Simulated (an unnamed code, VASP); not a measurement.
YbRu3 in VASP and in the unnamed code

File INCAR:

```
SYSTEM = YbRu3
  PREC = Accurate
  ENCUT = 600
  EDIFF = 1E-6
  ISMEAR = 0
  SIGMA = 0.05
  LREAL = .False.
  LASPH = .True.
  NELM = 200
  ALGO = Normal
  ISIF = 2
  LWAVE = .False.
  LCHARG = .True.
  GGA = PS
  LELF = .True.
  LVHAR = .True.
  NBANDS = 41
  GGA_COMPAT = .False.
  LMAXMIX = 6
```

Contents of KPOINTS:

```
regular mesh
0
Gamma
  8 8 8
  0 0 0
```

Contents of POSCAR:

```
YbRu3
1.0
    3.9430422877      0.0000000000      0.0000000000
    0.0000000000      3.9430422877      0.0000000000
    0.0000000000      0.0000000000      3.9430422877
Yb Ru
1 3
Direct
    0.0000000000      0.0000000000      0.0000000000
    0.0000000000      0.5202889024      0.5000000000
    0.5000000000      0.5000000000      0.0000000000
    0.5000000000      0.0000000000      0.5000000000
```

Input for the unnamed code:

```yaml
crystal:
  lattice:
    - [3.9430422877, 0.0, 0.0]
    - [0.0, 3.9430422877, 0.0]
    - [0.0, 0.0, 3.9430422877]
  atoms:
    - { symbol: Yb, position: [0.0, 0.0, 0.0] }
    - { symbol: Ru, position: [0.0, 0.5202889024, 0.5] }
    - { symbol: Ru, position: [0.5, 0.5, 0.0] }
    - { symbol: Ru, position: [0.5, 0.0, 0.5] }
basis:
  ecutwfc: 420
  ecutrho_ratio: 4
kpoints:
  mp_grid: { grid: [8, 8, 8] }
hamiltonian:
  xc: pbesol
scf:
  occupations: { method: gaussian, width: 0.05 }
output:
  forces: true
  stress: true
  eigenvalues: true
```

Alike in both runs: task single point; functional PBEsol; k mesh 8 × 8 × 8; occupations gaussian, width 0.05 eV; no spin polarisation.

|  | VASP | unnamed code |
| --- | --- | --- |
| version | VASP 6.6.1 | unnamed code |
| potentials or method | VASP PAW PBE potentials, release 64 (Yb, Ru_pv) | scalar-relativistic, plane waves, PAW |
| plane-wave cutoff (eV) | 600 | 420 |
| valence electrons in the cell | 66 | 72 |

The unnamed code gave:

```
gap on the k mesh at the Fermi level (eV)                     : none
pressure (GPa)                                                : 0.3
traceless stress, the component that is largest in VASP (GPa) : 0.17
rms of the force components (eV/Å)                            : 0.233
```

Question: What did VASP give for the same quantities?

Answer: gap on the k mesh at the Fermi level (eV): none; pressure (GPa): 0.5; traceless stress, the component that is largest in VASP (GPa): 0.17; rms of the force components (eV/Å): 0.237.

VASP's potentials were made for PBE, not for PBEsol. Atom by atom the forces differ by 0.004 eV/Å (rms over components). A gap of «none» marks a metal or a gap that the smearing closes. VASP's potentials hold 66 valence electrons a cell and the unnamed code's 72, so a difference there can come from the potentials and not from the codes.

Neither program's run includes spin-orbit coupling.
